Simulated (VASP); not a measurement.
Input of a VASP 6.6.1 run:

The input POSCAR:

```
CdTe
1.0
    0.0491993267      3.2799551146      3.2799551146
    3.2799551146      0.0491993267      3.2799551146
    3.3291544413      3.3291544413      0.0000000000
Cd Te
1 1
Direct
    0.0029584760      0.0029584760     -0.0029584760
    0.2470415240      0.2470415240      0.2529584760
```

The input INCAR.step1:

```
  ALGO = Normal
  EDIFF = 1E-4
  ENCUT = 520
  GGA = PE
  ISMEAR = 0
  LASPH = T
  LCHARG = F
  LREAL = F
  LWAVE = T
  NBANDS = 16
  NELM = 60
  PREC = Accurate
  SIGMA = 0.01
```

Contents of INCAR.step2:

```
  ALGO = Normal
  EDIFF = 1E-6
  ENCUT = 520
  ISIF = 2
  ISMEAR = 0
  ISTART = 1
  LASPH = T
  LCHARG = T
  LELF = T
  LMIXTAU = T
  LREAL = F
  LVHAR = T
  LWAVE = F
  METAGGA = R2SCAN
  NBANDS = 16
  NELM = 60
  PREC = Accurate
  SIGMA = 0.01
```

KPOINTS

```
k-points
0
Gamma
  6 6 6
```

Potentials or basis: VASP PAW PBE potentials, release 64 (Cd, Te).

The run is started by

```console
$ cat potpaw_PBE.64/Cd/POTCAR potpaw_PBE.64/Te/POTCAR > POTCAR
$ cp INCAR.step1 INCAR
$ mpirun -np 1 vasp_std > vasp.out
$ cp INCAR.step2 INCAR
$ mpirun -np 1 vasp_std > vasp.out
```

Q: What does it give for the pressure?

A: 0.1 GPa.

Q: Estimate the band gap on the k mesh.

A: 1.07 eV, direct.

Stress tensor (GPa, compression positive):
```
 0.09 -0.60  0.00
-0.60  0.09  0.00
 0.00  0.00  0.07
```

Caveat: the cell differs from its parent crystal (shear xy strain +3.0%); the PAW data sets were made with another functional, which shifts forces and pressure a little; spin-orbit coupling is left out, which moves the levels of the heavy elements.

Time and hardware: the r2SCAN single point behind this (2 atoms in its input) took 1.7 min (wall time) on one MPI rank of Intel Xeon Platinum 8488C (Sapphire Rapids). The host was shared with other jobs, which can slow a run.
